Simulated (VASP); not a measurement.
# ThH: single point with PBE

ThH:

```
Th H
1.0
     0.00000    2.72730    2.72730
     2.72730    0.00000    2.72730
     2.72730    2.72730    0.00000
Th H
1 1
Direct
  0.50000 0.50000 0.50000
  0.00000 0.00000 0.00000
```

```
Program                : VASP 6.6.1
Task                   : single point
Functional             : PBE
Potentials or basis    : VASP PAW PBE potentials, release 64 (Th, H)
Cutoff                 : 520 eV
k mesh                 : 12 × 12 × 12
Occupations            : gaussian, width 0.05 eV
Spin                   : no spin polarisation
Dipole correction      : no
Further INCAR settings : ALGO = Normal; EDIFF = 1e-06; NBANDS = 14
```

```json
{
  "Pressure": "-9.1 GPa",
  "Band gap on the k mesh": "zero (an odd number of electrons rules out a gap without spin polarisation)"
}
```

Levels at points of the mesh, in eV from the Fermi level:
| k point | band 2 | band 3 | band 4 | band 5 | band 6 | band 7 | band 8 | band 9 | band 10 | band 11 |
| --- | --- | --- | --- | --- | --- | --- | --- | --- | --- | --- |
| (0.00, 0.00, 0.00) | -17.34 | -17.34 | -17.34 | -6.97 | 0.65 | 0.85 | 0.85 | 0.85 | 1.29 | 1.29 |
| (0.50, 0.00, 0.00) | -18.63 | -17.50 | -17.50 | -3.65 | -2.94 | 0.38 | 0.38 | 1.07 | 1.49 | 1.49 |
| (0.50, 0.50, 0.00) | -18.49 | -17.79 | -17.79 | -5.94 | -1.98 | 1.48 | 1.50 | 1.50 | 1.64 | 2.17 |

Wall time 25 s on 1 thread of Intel(R) Xeon(R) 6975P-C (Granite Rapids) (shared host), peak memory 0.21 GiB.

Caveat: the cell stands under tension; spin-orbit coupling is left out, which moves the levels of the heavy elements; an odd number of electrons without spin polarisation forces a metal; a magnetic or distorted state may lie lower.
